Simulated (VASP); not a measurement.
# TaWSe2S2 (an interface model) in VASP: single point with PBEsol+D3(BJ)

Aim: the single point of TaWSe2S2 (an interface model) with PBEsol+D3(BJ).

Everything below comes from runs of VASP 6.6.1. Logs are shortened: lines on timing, memory, paths and dates and some standing lists are left out, and cuts for length are marked.

## Step 1: The cell of the first run

The cell holds layers of an interface, 6 atoms: a = 3.257 Å, b = 3.257 Å, c = 24.680 Å, α = 90.00°, β = 90.00°, γ = 120.00°.

## Step 2: Single point, PBEsol+D3(BJ)

File INCAR:

```
SYSTEM = TaWSe2S2
ALGO     = Normal         ! electronic algorithm
DIPOL    = 0.5 0.5 0.502
EDIFF    = 1E-6           ! SCF threshold, eV
ENCUT    = 400            ! plane-wave cutoff, eV
GGA      = PS             ! functional
GGA_COMPAT= .False.      
IDIPOL   = 3            
ISIF     = 2              ! what is computed and relaxed
ISMEAR   = 0              ! smearing method
IVDW     = 12             ! dispersion correction
LASPH    = .True.         ! aspherical terms in the spheres
LCHARG   = .True.         ! write CHGCAR
LDIPOL   = .True.       
LELF     = .True.         ! ELF
LREAL    = .False.        ! projectors in reciprocal space
LVACPOTAV= .True.       
LVHAR    = .True.       
LWAVE    = .False.        ! write WAVECAR
NBANDS   = 34             ! bands
NELM     = 120            ! most SCF steps
NELMDL   = -8           
PREC     = Accurate       ! precision mode
SIGMA    = 0.04           ! smearing width, eV
```

File KPOINTS:

```
k-points
0
Gamma
  12 12 1
  0 0 0
```

File POSCAR:

```
TaWSe2S2
1.0
    3.2573325138      0.0000000000      0.0000000000
   -1.6286662569      2.8209327055      0.0000000000
    0.0000000000      0.0000000000     24.6800000000
Se W S Ta
2 1 2 1
Direct
    0.6666666667      0.3333333333      0.3019894221
    0.6666666667      0.3333333333      0.4375671620
    0.3333333333      0.6666666667      0.3698629897
    0.6666666667      0.3333333333      0.5716813159
    0.6666666667      0.3333333333      0.6986207470
    0.3333333333      0.6666666667      0.6348650731
```

Potentials or basis: VASP PAW PBE potentials, release 64 (Se, W_sv, S, Ta_pv).

Run with:

```
$ cat potpaw_PBE.64/Se/POTCAR potpaw_PBE.64/W_sv/POTCAR potpaw_PBE.64/S/POTCAR potpaw_PBE.64/Ta_pv/POTCAR > POTCAR
$ mpirun -np 1 vasp_std > vasp.out
```

OUTCAR:

```text
SYSTEM = TaWSe2S2
   EDIFF = 1E-6
   ENCUT = 400
   GGA = PS
   ISIF = 2
   ISMEAR = 0
   IVDW = 12
   LASPH = .True.
   LREAL = .False.
   NELM = 120
   NELMDL = -8
   PREC = Accurate
 IVDW          = 12

 ion  position               nearest neighbor table
   1  0.667  0.333  0.302-   3 2.52   3 2.52   3 2.52
   2  0.667  0.333  0.438-   3 2.52   3 2.52   3 2.52
   3  0.333  0.667  0.370-   2 2.52   2 2.52   2 2.52   1 2.52   1 2.52   1 2.52
   4  0.667  0.333  0.572-   6 2.44   6 2.44   6 2.44
   5  0.667  0.333  0.699-   6 2.45   6 2.45   6 2.45
   6  0.333  0.667  0.635-   4 2.44   4 2.44   4 2.44   5 2.45   5 2.45   5 2.45

  LATTYP: Found a hexagonal cell.
 ALAT       =     3.2573325138
 C/A-ratio  =     7.5767518040

  Lattice vectors:

 A1 = (   3.2573325138,   0.0000000000,   0.0000000000)
 A2 = (  -1.6286662569,   2.8209327055,   0.0000000000)
 A3 = (   0.0000000000,   0.0000000000,  24.6800000000)

Analysis of symmetry for initial positions (statically):
=====================================================================
 Subroutine PRICEL returns:
 Original cell was already a primitive cell.

 Routine SETGRP: Setting up the symmetry group for a
 hexagonal supercell.

 Subroutine GETGRP returns: Found  6 space group operations
 (whereof  6 operations were pure point group operations)
 out of a pool of 24 trial point group operations.

The static configuration has the point symmetry C_3v.

Analysis of symmetry for dynamics (positions and initial velocities):
=====================================================================
 Subroutine PRICEL returns:
 Original cell was already a primitive cell.

 Routine SETGRP: Setting up the symmetry group for a
 hexagonal supercell.

 Subroutine GETGRP returns: Found  6 space group operations
 (whereof  6 operations were pure point group operations)
 out of a pool of 24 trial point group operations.

The dynamic configuration has the point symmetry C_3v.

 Subroutine INISYM returns: Found  6 space group operations
 (whereof  6 operations are pure point group operations),
 and found     1 'primitive' translations

----------------------------------------------------------------------------------------

                                     Primitive cell

  volume of cell :     226.7775

  direct lattice vectors                    reciprocal lattice vectors
     3.257332514  0.000000000  0.000000000     0.306999668  0.177246341  0.000000000
    -1.628666257  2.820932706  0.000000000     0.000000000  0.354492682  0.000000000
     0.000000000  0.000000000 24.680000000     0.000000000  0.000000000  0.040518639

  length of vectors
     3.257332514  3.257332514 24.680000000     0.354492682  0.354492682  0.040518639

  position of ions in fractional coordinates (direct lattice)
     0.666666667  0.333333333  0.301989422
     0.666666667  0.333333333  0.437567162
     0.333333333  0.666666667  0.369862990
     0.666666667  0.333333333  0.571681316
     0.666666667  0.333333333  0.698620747
     0.333333333  0.666666667  0.634865073

  ion indices of the primitive-cell ions
   primitive index   ion index
                 1           1
                 2           2
                 3           3
                 4           4
                 5           5
                 6           6

----------------------------------------------------------------------------------------

 KPOINTS: k-points

Automatic generation of k-mesh.
 Grid dimensions read from file:
 generate k-points for:   12   12    1

 Generating k-lattice:

  Cartesian coordinates                     Fractional coordinates (reciprocal lattice)
     0.025583306  0.014770528  0.000000000     0.083333333  0.000000000  0.000000000
     0.000000000  0.029541057  0.000000000     0.000000000  0.083333333  0.000000000
     0.000000000  0.000000000  0.040518639     0.000000000  0.000000000  1.000000000

  Length of vectors
     0.029541057  0.029541057  0.040518639

  Shift w.r.t. Gamma in fractional coordinates (k-lattice)
     0.000000000  0.000000000  0.000000000

 Subroutine IBZKPT returns following result:
 ===========================================

 Found     19 irreducible k-points:

 Following reciprocal coordinates:
            Coordinates               Weight
  0.000000  0.000000  0.000000      1.000000
  0.083333  0.000000  0.000000      6.000000
  0.166667  0.000000  0.000000      6.000000
  0.250000  0.000000  0.000000      6.000000
  0.333333  0.000000  0.000000      6.000000
  0.416667  0.000000  0.000000      6.000000
[... 11 lines left out ...]
  0.333333  0.250000  0.000000     12.000000
  0.333333  0.333333  0.000000      2.000000
   k-points           NKPTS =     19   k-points in BZ     NKDIM =     19   number of bands    NBANDS=     34
   number of dos      NEDOS =    301   number of ions     NIONS =      6
   total plane-waves  NPLWV =  93312
   dimension x,y,z NGX =    24 NGY =   24 NGZ =  162
   dimension x,y,z NGXF=    48 NGYF=   48 NGZF=  324
   ions per type =               2   1   2   1
   NGX,Y,Z   is equivalent  to a cutoff of  12.25, 12.25, 10.91 a.u.
   NGXF,Y,Z  is equivalent  to a cutoff of  24.50, 24.50, 21.82 a.u.
 SYSTEM =  TaWSe2S2
   PREC   = accura    normal or accurate (medium, high low for compatibility)
   ISTART =      0    job   : 0-new  1-cont  2-samecut
   ICHARG =      2    charge: 1-file 2-atom 10-const
   ISPIN  =      1    spin polarized calculation?
   LNONCOLLINEAR =      F non collinear calculations
   LSORBIT =      F    spin-orbit coupling
   LASPH  =      T    aspherical Exc in radial PAW
   ENCUT  =  400.0 eV  29.40 Ry    5.42 a.u.   5.31  5.31 40.25*2*pi/ulx,y,z
   NELM   =    120;   NELMIN=  2; NELMDL= -8     # of ELM steps
   EDIFF  = 0.1E-05   stopping-criterion for ELM
   LREAL  =      F    real-space projection
   EDIFFG = 0.1E-04   stopping-criterion for IOM
   NSW    =      0    number of steps for IOM
   IBRION =     -1    ionic relax: 0-MD 1-quasi-New 2-CG
   NFREE  =      0    steps in history (QN), initial steepest desc. (CG)
   ISIF   =      2    stress and relaxation
   ISYM   =      2    0-nonsym 1-usesym 2-fastsym
   POTIM  = 0.5000    time-step for ionic-motion
   TEBEG  =    0.0;   TEEND  =   0.0 temperature during run
   PSTRESS=    0.0 pullay stress
   NELECT =      49.0000    total number of electrons
   NUPDOWN=      -1.0000    fix difference up-down
   EMIN   =  10.00;   EMAX   =-10.00  energy-range for DOS
   EFERMI =   0.00;   METHOD = LEGACY
   ISMEAR =     0;   SIGMA  =   0.04  broadening in eV -4-tet -1-fermi 0-gaus
   EFERMI_NEDOS =   21; number of points for ismear=-14 and -15
   IALGO  =     38    algorithm
   IMIX   =      4    mixing-type and parameters
     AMIX     =   0.40;   BMIX     =  1.00
     AMIX_MAG =   1.60;   BMIX_MAG =  1.00
  volume/ion in A,a.u.               =      37.80       255.06
  Fermi-wavevector in a.u.,A,eV,Ry     =   0.982366  1.856403 13.130219  0.965044
  Thomas-Fermi vector in A             =   2.113444
   LORBIT       =      0    0 simple, 1 ext, 2 COOP (PROOUT), +10 PAW based schemes
   GGA     = PS    functional components
   LHFCALC =     F    Hartree Fock is set to
   AEXX    =    0.0000 exact exchange contribution
   IVDW    =    12    specifies the selected vdW correction
   LEPSILON=     F    determine dielectric tensor
   LRPA    =     F    only Hartree local field effects (RPA)
 non-spin polarized calculation
 Gauss-broadening in eV      SIGMA  =   0.04
  energy-cutoff  :      400.00
  volume of cell :      226.78
 maximum number of plane-waves:      4156
 NGX is ok and might be reduce to    24
   NGX = 11   NGY = 11   NGZ = 81

 dipolmoment           0.000000      0.000000     -0.034848 electrons x Angstroem

 number of electron      48.9999998 magnetization

 dipolmoment           0.000000      0.000000      0.044063 electrons x Angstroem

 Free energy of the ion-electron system (eV)
  ---------------------------------------------------
  ext. energy  EPLUGINS =         0.00000000
  ---------------------------------------------------
  free energy    TOTEN  =       -47.79571845 eV

  energy without entropy =      -47.79426992  energy(sigma->0) =      -47.79499418

 E-fermi :   0.0675     XC(G=0):  -5.9765

 val. band max:        0.0580873484   @ k =   0.3333   0.3333   0.0000
 cond. band min:       0.1505276090   @ k =   0.3333   0.1667   0.0000
 fundamental gap:      0.0924402607
 Fermi energy:         0.0674870849

 k-point     1 :       0.0000    0.0000    0.0000
  band No.  band energies     occupation
      1     -73.8622      2.00000
      2     -38.1403      2.00000
      3     -37.9751      2.00000
      4     -37.9751      2.00000
      5     -34.2201      2.00000
      6     -34.0529      2.00000
[... 26 lines left out ...]
     33       3.6346      0.00000
     34       4.6493      0.00000

 k-point     2 :       0.0833    0.0000    0.0000
  band No.  band energies     occupation
      1     -73.8614      2.00000
      2     -38.1368      2.00000
      3     -37.9930      2.00000
      4     -37.9793      2.00000
      5     -34.2150      2.00000
      6     -34.0797      2.00000
[... 26 lines left out ...]
     33       3.7928      0.00000
     34       4.9189      0.00000

 k-point     3 :       0.1667    0.0000    0.0000
  band No.  band energies     occupation
      1     -73.8591      2.00000
      2     -38.1275      2.00000
      3     -38.0415      2.00000
      4     -37.9906      2.00000
      5     -34.2010      2.00000
      6     -34.1521      2.00000
[... 26 lines left out ...]
     33       4.3228      0.00000
     34       5.3534      0.00000
[... 519 lines left out ...]
 k-point    18 :       0.3333    0.2500    0.0000
  band No.  band energies     occupation
      1     -73.8490      2.00000
      2     -38.1911      2.00000
      3     -38.1124      2.00000
      4     -38.0842      2.00000
      5     -34.3727      2.00000
      6     -34.2545      2.00000
[... 26 lines left out ...]
     33       5.5737      0.00000
     34       6.2124      0.00000

 k-point    19 :       0.3333    0.3333    0.0000
  band No.  band energies     occupation
      1     -73.8486      2.00000
      2     -38.1707      2.00000
      3     -38.1437      2.00000
      4     -38.0824      2.00000
      5     -34.3440      2.00000
      6     -34.2994      2.00000
[... 26 lines left out ...]
     33       5.6956      0.00000
     34       6.5164      0.00000

------------------------ aborting loop because EDIFF is reached ----------------------------------------

 Edisp (eV)   -1.97827

 E8    (eV) :    -1.3388

  FORCE on cell =-STRESS in cart. coord.  units (eV):
  Direction    XX          YY          ZZ          XY          YZ          ZX
  --------------------------------------------------------------------------------------
  -------------------------------------------------------------------------------------
  Total      -0.15488    -0.15488     0.22924     0.00000     0.00000     0.00000
  in kB      -1.09426    -1.09426     1.61957     0.00000     0.00000     0.00000
  external pressure =       -0.19 kB  Pullay stress =        0.00 kB

 VOLUME and BASIS-vectors are now :
 -----------------------------------------------------------------------------
  energy-cutoff  :      400.00
  volume of cell :      226.78
      direct lattice vectors                 reciprocal lattice vectors
     3.257332514  0.000000000  0.000000000     0.306999668  0.177246341  0.000000000
    -1.628666257  2.820932706  0.000000000     0.000000000  0.354492682  0.000000000
     0.000000000  0.000000000 24.680000000     0.000000000  0.000000000  0.040518639

 POSITION                                       TOTAL-FORCE (eV/Angst)
 -----------------------------------------------------------------------------------
      1.62867      0.94031      7.45310        -0.000000      0.000000     -0.064011
      1.62867      0.94031     10.79916        -0.000000      0.000000      0.060827
     -0.00000      1.88062      9.12822         0.000000     -0.000000      0.000383
      1.62867      0.94031     14.10909         0.000000      0.000000     -0.019865
      1.62867      0.94031     17.24196         0.000000      0.000000      0.026612
     -0.00000      1.88062     15.66847        -0.000000      0.000000     -0.003946
 -----------------------------------------------------------------------------------
    total drift:                                0.000000      0.000000     -0.000029

  FREE ENERGIE OF THE ION-ELECTRON SYSTEM (eV)
  ---------------------------------------------------
  free  energy   TOTEN  =       -49.7739863237 eV

  energy  without entropy=      -49.7725377869  energy(sigma->0) =      -49.77326206

 vacuum level on the upper side and lower side of the slab         6.074         5.205
```

It took 6.2 min on 1 thread of Intel Xeon 8481C, shared host; peak memory 0.37 GiB.

What came out:

```yaml
Free_energy: -49.7740 eV
Largest_force: 0.064 eV/Å
Band_gap_on_the_k_mesh: zero (an odd number of electrons rules out a gap without spin polarisation)
Dispersion_energy_per_atom: -0.330 eV
```

Forces on the atoms (eV/Å):
```
Se   0.000  0.000 -0.064
Se   0.000  0.000  0.061
W    0.000  0.000  0.000
S    0.000  0.000 -0.020
S    0.000  0.000  0.027
Ta   0.000  0.000 -0.004
```

Caveat: the PAW data sets were made with another functional, which shifts forces and pressure a little; spin-orbit coupling is left out, which moves the levels of the heavy elements; an odd number of electrons without spin polarisation forces a metal; a magnetic or distorted state may lie lower.

The gap in the log of VASP goes by the Fermi energy; the results here count the filled bands.